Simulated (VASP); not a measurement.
# Si48C49 (a cell with a defect) in VASP: further runs

Si48C49 (a cell with a defect) is run at these levels: PBEsol; tasks: single point, relaxation of the atoms.

All numbers are computed with VASP 6.6.1; they aren't measurements. Logs are shortened: lines on timing, memory, paths and dates and some standing lists are left out, and cuts for length are marked.

## 1. The cell of the first run

The cell holds a defect, 97 atoms: a = 9.234 Å, b = 10.663 Å, c = 10.076 Å, α = 90.00°, β = 90.00°, γ = 90.00°.

## 2. Single point, PBEsol, collinear spin

The input, INCAR:

```
PREC = Accurate ; ENCUT = 520
EDIFF = 1E-6 ; ISMEAR = -1
SIGMA = 0.05 ; LREAL = Auto
LASPH = T ; NELM = 200
ALGO = Normal ; ISIF = 2
LWAVE = F ; LCHARG = T
ISPIN = 2 ; MAGMOM = 0 0 0 0.091 0 0 0 0 0 0 0 0.091 0 0 0 0.091 0 0 0 0 0.091 0.091 0 0 0 0 0 0 0 0 0 0 0 0 0 0 0 0 0 0 0 0 0 0 0 0 0 0 0 0 0 0.091 0 0 0 0 0 0 0 0.091 0 0 0 0 0 0 0 0 0 0 0 0 0 0 0 0.091 0 0 0 0 0.091 0.091 0 0 0 0 0 0 0 0 0 0 0 0 0 0 0.091
LORBIT = 11 ; GGA = PS
LELF = T ; LVHAR = T
NELECT = 387.0 ; ISYM = -1
NBANDS = 252 ; GGA_COMPAT = F
KPAR = 1
```

The input, KPOINTS:

```
explicit points
1
Reciprocal
  0.25000000   0.25000000   0.25000000 1
```

The input, POSCAR:

```
Si48C49
1.0
    9.2342040000      0.0000000000      0.0000000000
    0.0000000000     10.6627400000      0.0000000000
    0.0000000000      0.0000000000     10.0759470000
Si C
48 49
Direct
    0.9990530000      0.9992000000      0.4997920000
    0.3334590000      0.0009310000      0.4998040000
    0.1657360000      0.2483460000      0.4990190000
    0.9969960000      0.4861000000      0.5101540000
    0.6647540000      0.9998830000      0.4992350000
    0.4990570000      0.2497810000      0.4997450000
    0.3319830000      0.4991330000      0.4996070000
    0.1796820000      0.7571080000      0.5123670000
    0.8312630000      0.2468390000      0.4996870000
    0.6648680000      0.4988060000      0.4999040000
    0.4978150000      0.7499790000      0.4998400000
    0.8187290000      0.7549920000      0.5112020000
    0.9987740000      0.1659320000      0.2495150000
    0.3326860000      0.1661290000      0.2496050000
    0.1657040000      0.4154810000      0.2472580000
    0.9971810000      0.6644130000      0.2036400000
    0.6652420000      0.1662970000      0.2492960000
    0.4994210000      0.4161840000      0.2496670000
    0.3315690000      0.6659280000      0.2487520000
    0.1653850000      0.9157750000      0.2488530000
    0.8334580000      0.4163790000      0.2482830000
    0.6671510000      0.6663060000      0.2488740000
    0.4987340000      0.9160250000      0.2497320000
    0.8319110000      0.9161630000      0.2476590000
    0.1663300000      0.0826550000      0.7497950000
    0.9990690000      0.3280700000      0.7505670000
    0.4990920000      0.0842240000      0.7498970000
    0.3323320000      0.3328160000      0.7497070000
    0.1679800000      0.5829090000      0.7507640000
    0.0002830000      0.8346860000      0.7511560000
    0.8318870000      0.0823480000      0.7499760000
    0.6656750000      0.3326880000      0.7499470000
    0.4990300000      0.5829440000      0.7499980000
    0.3364030000      0.8354110000      0.7533050000
    0.8306290000      0.5819960000      0.7506850000
    0.6617710000      0.8353350000      0.7512720000
    0.9990250000      0.9997510000      0.9998560000
    0.3331850000      0.0004960000      0.0006850000
    0.1663110000      0.2482780000      0.9997110000
    0.9995210000      0.4946190000      0.9904650000
    0.6646740000      0.0003700000      0.0000560000
    0.4990080000      0.2501330000      0.9996770000
    0.3327370000      0.4992270000      0.9997250000
    0.1689690000      0.7512380000      0.9936790000
    0.8316780000      0.2483380000      0.9998760000
    0.6657530000      0.4993180000      0.9998880000
    0.4991390000      0.7493240000      0.0011900000
    0.8284340000      0.7518880000      0.9909730000
    0.9990130000      0.9992740000      0.1874820000
    0.3322650000      0.9994750000      0.1878340000
    0.1659070000      0.2486500000      0.1871810000
    0.0004080000      0.4920760000      0.1744330000
    0.6650530000      0.9996880000      0.1873710000
    0.4989680000      0.2498390000      0.1870040000
    0.3325660000      0.4994010000      0.1873780000
    0.1688510000      0.7510540000      0.1804590000
    0.8321850000      0.2490910000      0.1872090000
    0.6665190000      0.4997160000      0.1876620000
    0.4990320000      0.7490020000      0.1883460000
    0.8263050000      0.7534820000      0.1753280000
    0.9990460000      0.9997520000      0.6867900000
    0.3331190000      0.0002800000      0.6870890000
    0.1662650000      0.2488730000      0.6861280000
    0.9992950000      0.4965710000      0.6936470000
    0.6650580000      0.0002200000      0.6864000000
    0.4990060000      0.2502290000      0.6869690000
    0.3325080000      0.4994570000      0.6865470000
    0.1708250000      0.7522810000      0.6956810000
    0.8315630000      0.2484800000      0.6866470000
    0.6653140000      0.4993370000      0.6867510000
    0.4987850000      0.7494920000      0.6868020000
    0.8297590000      0.7514550000      0.6944880000
    0.9987190000      0.1652850000      0.4374830000
    0.3326220000      0.1667780000      0.4373880000
    0.1638120000      0.4167960000      0.4369310000
    0.0056790000      0.6705600000      0.4888400000
    0.6648470000      0.1656400000      0.4370950000
    0.4985140000      0.4163030000      0.4374140000
    0.3312070000      0.6659050000      0.4375530000
    0.1661210000      0.9162640000      0.4378470000
    0.8314740000      0.4141660000      0.4379710000
    0.6645880000      0.6662530000      0.4384590000
    0.4986400000      0.9160680000      0.4377280000
    0.8324540000      0.9144410000      0.4373310000
    0.1661120000      0.0820840000      0.9377450000
    0.9990160000      0.3281050000      0.9355590000
    0.4989610000      0.0839280000      0.9378240000
    0.3320450000      0.3329140000      0.9376230000
    0.1665460000      0.5826330000      0.9368730000
    0.9992900000      0.8334970000      0.9371630000
    0.8318850000      0.0819720000      0.9378460000
    0.6659700000      0.3329460000      0.9378050000
    0.4991630000      0.5829710000      0.9380300000
    0.3357480000      0.8347230000      0.9387840000
    0.8319770000      0.5824640000      0.9366310000
    0.6618130000      0.8348600000      0.9362510000
    0.9569620000      0.6436060000      0.3707710000
```

Potentials or basis: VASP PAW PBE potentials, release 64 (Si, C).

Run with:

```
> cat potpaw_PBE.64/Si/POTCAR potpaw_PBE.64/C/POTCAR > POTCAR
> mpirun -np 4 vasp_std > vasp.out
```

OUTCAR:

```text
PREC = Accurate
   ENCUT = 520
   EDIFF = 1E-6
   ISMEAR = -1
   LREAL = Auto
   LASPH = T
   NELM = 200
   ISIF = 2
   ISPIN = 2
   LORBIT = 11
   GGA = PS
   NELECT = 387.0
   ISYM = -1

 ion  position               nearest neighbor table
   1  0.999  0.999  0.500-  73 1.88  61 1.88  80 1.88  84 1.89   9 3.06   3 3.07   8 3.08  30 3.08
                            13 3.09  25 3.09  31 3.09   5 3.09   2 3.09  20 3.09  12 3.09  24 3.10
   2  0.333  0.001  0.500-  74 1.88  83 1.88  62 1.89  80 1.90   8 2.97   3 3.06   5 3.06   6 3.06
                            14 3.08  11 3.08  27 3.08  25 3.08  23 3.08   1 3.09  20 3.10  34 3.10
   3  0.166  0.248  0.499-  74 1.88  73 1.88  63 1.89  75 1.90   4 2.98   2 3.06   1 3.07  14 3.08
                            13 3.08   6 3.08  25 3.08   7 3.08  26 3.08   9 3.09  28 3.09  15 3.10
   4  0.997  0.486  0.510-  64 1.85  81 1.86  75 1.86  76 1.98  97 2.22  26 2.95   9 2.98   3 2.98
                            35 3.05  10 3.07  29 3.07   7 3.10  21 3.13
   5  0.665  1.000  0.499-  77 1.88  83 1.88  65 1.89  84 1.90  12 2.98   9 3.05   2 3.06   6 3.07
                            23 3.08  11 3.08  17 3.08  27 3.09  36 3.09   1 3.09  31 3.09  24 3.10
   6  0.499  0.250  0.500-  74 1.88  78 1.88  77 1.88  66 1.89   2 3.06  10 3.07   9 3.07   5 3.07
                             7 3.07  27 3.08   3 3.08  18 3.08  28 3.08  32 3.08  14 3.08  17 3.08
   7  0.332  0.499  0.500-  78 1.88  67 1.88  79 1.88  75 1.89  10 3.07   6 3.07  28 3.08  29 3.08
                            11 3.08   3 3.08  18 3.08  33 3.09  19 3.09   8 3.09   4 3.10  15 3.10
   8  0.180  0.757  0.512-  68 1.85  80 1.86  79 1.86  76 1.87  11 2.94  34 2.95   2 2.97  30 3.04
                            29 3.04   1 3.08   7 3.09
   9  0.831  0.247  0.500-  77 1.87  73 1.88  69 1.88  81 1.89   4 2.98   5 3.05   1 3.06   6 3.07
[... 47 lines left out ...]
  33  0.499  0.583  0.750-  70 1.89  71 1.89  67 1.89  93 1.89  29 3.06  35 3.06  28 3.08  43 3.08
                            32 3.08  10 3.08  36 3.08  34 3.08  46 3.08  11 3.09   7 3.09  47 3.09
  34  0.336  0.835  0.753-  68 1.86  94 1.87  62 1.88  71 1.88   8 2.95  36 3.00  44 3.01  27 3.05
                            38 3.05  47 3.06  25 3.07  33 3.08  11 3.09  30 3.10   2 3.10  29 3.11
  35  0.831  0.582  0.751-  95 1.87  70 1.88  72 1.89  64 1.89  40 3.02  48 3.02  12 3.04   4 3.05
                            33 3.06  32 3.06  46 3.07  10 3.08  29 3.12  30 3.12  36 3.12  26 3.12
  36  0.662  0.835  0.751-  96 1.86  65 1.88  71 1.88  72 1.88  12 2.95  48 3.00  34 3.00  27 3.05
                            41 3.06  31 3.07  47 3.07  33 3.08   5 3.09  11 3.09  35 3.12  30 3.13
  37  0.999  1.000  1.000-  91 1.88  90 1.88  85 1.88  49 1.89  30 3.06  39 3.07  24 3.07  45 3.07
                            20 3.08  13 3.08  48 3.08  44 3.08  31 3.08  25 3.08  38 3.09  41 3.09
  38  0.333  0.000  0.001-  94 1.87  87 1.88  85 1.88  50 1.89  34 3.05  39 3.06  44 3.06  41 3.06
                            14 3.07  42 3.07  23 3.07  20 3.08  47 3.09  37 3.09  27 3.09  25 3.09
  39  0.166  0.248  1.000-  86 1.88  85 1.88  88 1.88  51 1.89  40 3.05  38 3.06  15 3.07  37 3.07
                            26 3.07  42 3.07  25 3.08  14 3.08  13 3.08  28 3.08  43 3.09  45 3.09
  40  1.000  0.495  0.990-  52 1.85  86 1.86  89 1.88  95 1.89  16 2.81  26 3.00  35 3.02  29 3.02
                            39 3.05  45 3.05  43 3.08  46 3.08  15 3.12  21 3.13
  41  0.665  0.000  0.000-  96 1.88  87 1.88  91 1.88  53 1.89  48 3.05  45 3.06  38 3.06  36 3.06
[... 572 lines left out ...]
    204      11.7422      0.00000
    205      11.7977      0.00000
 Fermi energy:         9.3683205377

 spin component 2

 k-point     1 :       0.2500    0.2500    0.2500
  band No.  band energies     occupation
      1      -8.0009      1.00000
      2      -6.9843      1.00000
      3      -6.5632      1.00000
      4      -6.4653      1.00000
      5      -6.2387      1.00000
      6      -5.9548      1.00000
[... 197 lines left out ...]
    204      11.7524      0.00000
    205      11.8040      0.00000
 [bands above 205 left out]

------------------------ aborting loop because EDIFF is reached ----------------------------------------

  FORCE on cell =-STRESS in cart. coord.  units (eV):
  Direction    XX          YY          ZZ          XY          YZ          ZX
  --------------------------------------------------------------------------------------
  -------------------------------------------------------------------------------------
  Total       -1.3847166      0.0447292     18.9471692      2.4014030      1.0880388      2.5489191
  in kB       -2.2362345      0.0722350     30.5985436      3.8781221      1.7571176      4.1163518
  external PRESSURE =       9.4781814 kB  Pullay stress =       0.0000000 kB

 VOLUME and BASIS-vectors are now :
 -----------------------------------------------------------------------------
  energy-cutoff  :      520.00
  volume of cell :      992.10
      direct lattice vectors                 reciprocal lattice vectors
     9.234204000  0.000000000  0.000000000     0.108293037  0.000000000  0.000000000
     0.000000000 10.662740000  0.000000000     0.000000000  0.093784524  0.000000000
     0.000000000  0.000000000 10.075947000     0.000000000  0.000000000  0.099246254

 POSITION                                       TOTAL-FORCE (eV/Angst)
 -----------------------------------------------------------------------------------
      9.22546     10.65421      5.03588        -0.004375      0.003562     -0.001256
      3.07923      0.00993      5.03600        -0.002262     -0.000705      0.002626
      1.53044      2.64805      5.02809        -0.000250      0.001064      0.004217
      9.20646      5.18316      5.14028         0.012756      0.033768     -0.002680
      6.13847     10.66149      5.03027         0.002917     -0.005012      0.002030
      4.60839      2.66335      5.03540         0.000007     -0.001975     -0.000361
[... 89 lines left out ...]
      6.11132      8.90190      9.43362        -0.011822      0.003921     -0.002932
      8.83678      6.86260      3.73587        -0.024138     -0.032014     -0.097495
 -----------------------------------------------------------------------------------
    total drift:                               -0.028690      0.005495      0.048678

  FREE ENERGIE OF THE ION-ELECTRON SYSTEM (eV)
  ---------------------------------------------------
  free  energy   TOTEN  =      -776.5185299834 eV

  energy  without entropy=     -776.5172919679  energy(sigma->0) =     -776.51791098

 total charge

# of ion       s       p       d       tot
------------------------------------------
    1        0.708   0.968   0.000   1.676
    2        0.709   0.968   0.000   1.676
    3        0.708   0.966   0.000   1.674
    4        0.714   0.956   0.000   1.671
    5        0.708   0.967   0.000   1.675
    6        0.708   0.969   0.000   1.677
[... 89 lines left out ...]
   96        0.838   1.722   0.000   2.559
   97        0.942   1.650   0.000   2.592
--------------------------------------------------
tot         75.105 130.085   0.000 205.191

 magnetization (x)

# of ion       s       p       d       tot
------------------------------------------
    1        0.000   0.000   0.000   0.000
    2        0.001   0.001   0.000   0.001
    3        0.000   0.000   0.000   0.000
    4        0.001   0.001   0.000   0.002
    5        0.000   0.000   0.000   0.000
    6        0.000   0.000   0.000   0.000
[... 89 lines left out ...]
   96        0.000   0.001   0.000   0.001
   97        0.022   0.227   0.000   0.250
--------------------------------------------------
tot          0.076   0.459   0.000   0.535
```

Run time: 3.9 min. Hardware: 4 MPI ranks of AMD EPYC 9R45 (Zen 5), shared host; peak memory 0.47 GiB.

Results:

```yaml
Free_energy: -776.5185 eV
Largest_force: 0.131 eV/Å
Net_moment: 1.00 μB per cell
Site_moments: Si +0.00, +0.04, +0.01, -0.00, +0.03 (each value once); C +0.00, -0.00, +0.03, +0.01, +0.07, +0.25 (each value once) μB
Valence_electrons_inside_the_program's_atomic_spheres: Si 1.68, 1.67, 1.72, 1.78, 1.70, 1.69 (each value once); C 2.53, 2.55, 2.54, 2.56, 2.52, 2.66, 2.59 (each value once)
```

Forces on the atoms (eV/Å):
```
Si  -0.004  0.004 -0.001
Si  -0.002 -0.001  0.003
Si   0.000  0.001  0.004
Si   0.013  0.034 -0.003
Si   0.003 -0.005  0.002
Si   0.000 -0.002  0.000
Si   0.000 -0.005 -0.002
Si  -0.005 -0.002  0.007
Si   0.002 -0.001  0.003
Si  -0.007 -0.009 -0.002
Si  -0.002  0.003  0.002
Si  -0.009  0.011  0.003
Si  -0.001  0.000 -0.003
Si   0.004  0.002  0.000
Si  -0.003  0.008  0.004
Si  -0.011  0.016 -0.020
Si   0.001  0.002  0.002
Si  -0.003 -0.001 -0.002
Si   0.000 -0.004  0.003
Si  -0.002  0.005  0.004
Si   0.002 -0.001  0.002
Si  -0.011  0.006 -0.010
Si   0.000  0.000 -0.003
Si  -0.001  0.000  0.000
Si  -0.005  0.000  0.001
Si  -0.002  0.002  0.006
Si  -0.001  0.002  0.000
Si   0.001 -0.002 -0.001
Si  -0.006  0.000 -0.001
Si   0.003  0.005  0.000
Si   0.004 -0.002  0.002
Si  -0.002 -0.001 -0.001
Si  -0.001  0.002  0.000
Si   0.008  0.002  0.001
Si   0.010 -0.003  0.000
Si   0.001 -0.002 -0.006
Si  -0.001 -0.003  0.002
Si  -0.001  0.000  0.002
Si   0.001  0.002  0.003
Si   0.000  0.007  0.004
Si   0.002 -0.003  0.001
Si  -0.002  0.001 -0.001
Si  -0.002 -0.002 -0.001
Si  -0.007 -0.005 -0.005
Si   0.004  0.000  0.001
Si   0.002  0.001  0.001
Si   0.002 -0.001  0.001
Si   0.002 -0.005  0.008
C    0.003 -0.003  0.000
C    0.004  0.000  0.000
C   -0.006  0.000  0.002
C    0.003 -0.001  0.005
C   -0.005 -0.003  0.003
C   -0.002  0.000 -0.004
C    0.006  0.007  0.001
C   -0.001 -0.006  0.019
C   -0.002  0.000 -0.002
C   -0.002  0.000  0.004
C    0.002 -0.005  0.002
C   -0.010  0.002 -0.006
C    0.000  0.000 -0.006
C    0.002 -0.004 -0.001
C    0.003  0.002  0.001
C   -0.012 -0.009  0.014
C    0.000  0.003  0.006
C    0.002  0.003 -0.006
C    0.004 -0.001  0.000
C   -0.009 -0.004 -0.006
C    0.002 -0.002 -0.003
C    0.001 -0.001  0.001
C    0.000 -0.002 -0.003
C    0.006  0.000  0.006
C   -0.006  0.003 -0.002
C   -0.001 -0.003 -0.002
C    0.004 -0.010 -0.009
C    0.064  0.006  0.114
C   -0.002 -0.001  0.001
C   -0.002  0.003 -0.005
C    0.003  0.002 -0.005
C   -0.001 -0.001 -0.009
C   -0.003  0.008 -0.004
C   -0.001 -0.008 -0.008
C    0.000  0.003 -0.002
C    0.006  0.004 -0.007
C    0.012  0.006  0.000
C   -0.005 -0.007  0.007
C   -0.005 -0.003 -0.004
C   -0.002  0.001  0.000
C    0.006 -0.002  0.004
C    0.000 -0.007  0.003
C   -0.002 -0.001 -0.003
C    0.002  0.005 -0.001
C    0.002 -0.006 -0.002
C    0.004  0.002 -0.007
C    0.002  0.000  0.004
C   -0.012  0.004 -0.003
C   -0.024 -0.032 -0.097
```

Caveat: the cell carries a net charge on a neutralising background, which shifts energy and pressure; the cell is charged against a uniform background, so pressure and absolute levels hang on convention; the PAW data sets were made with another functional, which shifts forces and pressure a little.

[end of part 1 of 2]
